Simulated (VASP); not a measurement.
Wanted: the native input for a VASP 6.6.1 run.

| Quantity | Value |
| --- | --- |
| Task | single point |
| Functional | PBE |
| Potentials or basis | VASP PAW PBE potentials, release 64 (Mg, Re) |
| Cutoff | 600 eV |
| k mesh | 6 × 6 × 6 |
| Occupations | gaussian, width 0.2 eV |
| Spin | no spin polarisation |
| Dipole correction | no |
| Further INCAR settings | ALGO = Normal; EDIFF = 1e-06; NBANDS = 12 |

The structure of MgRe lies in POSCAR:

```
MgRe
1.0
    0.0000000000      2.9779299724      2.9779299724
    2.9779299724      0.0000000000      2.9779299724
    2.9779299724      2.9779299724      0.0000000000
Mg Re
1 1
Direct
    0.0000000000      0.0000000000      0.0000000000
    0.7500000000      0.7500000000      0.7500000000
```

The cell was generated, and may not be a known phase.

The input as run:

INCAR

```
SYSTEM = MgRe
PREC = Accurate
ENCUT = 600
EDIFF = 1E-6
ISMEAR = 0
SIGMA = 0.2
LREAL = .FALSE.
LASPH = .TRUE.
NELM = 120
ALGO = Normal
ISIF = 2
LWAVE = .FALSE.
LCHARG = .FALSE.
GGA = PE
NBANDS = 12
GGA_COMPAT = .FALSE.
```

KPOINTS

```
Automatic mesh
0
G
  6 6 6
  0 0 0
```

Potentials or basis: VASP PAW PBE potentials, release 64 (Mg, Re).

Command:

```sh
$ cat potpaw_PBE.64/Mg/POTCAR potpaw_PBE.64/Re/POTCAR > POTCAR
$ mpirun -np 1 vasp_std > vasp.out
```

Results of the run:

```json
{
 "Pressure": "0.7 GPa",
 "Band gap on the k mesh": "zero (an odd number of electrons rules out a gap without spin polarisation)"
}
```

Caveat: spin-orbit coupling is left out, which moves the levels of the heavy elements.

It took 15 s on 1 thread of Intel Xeon 8481C, with other jobs on the host, peak memory 0.21 GiB.
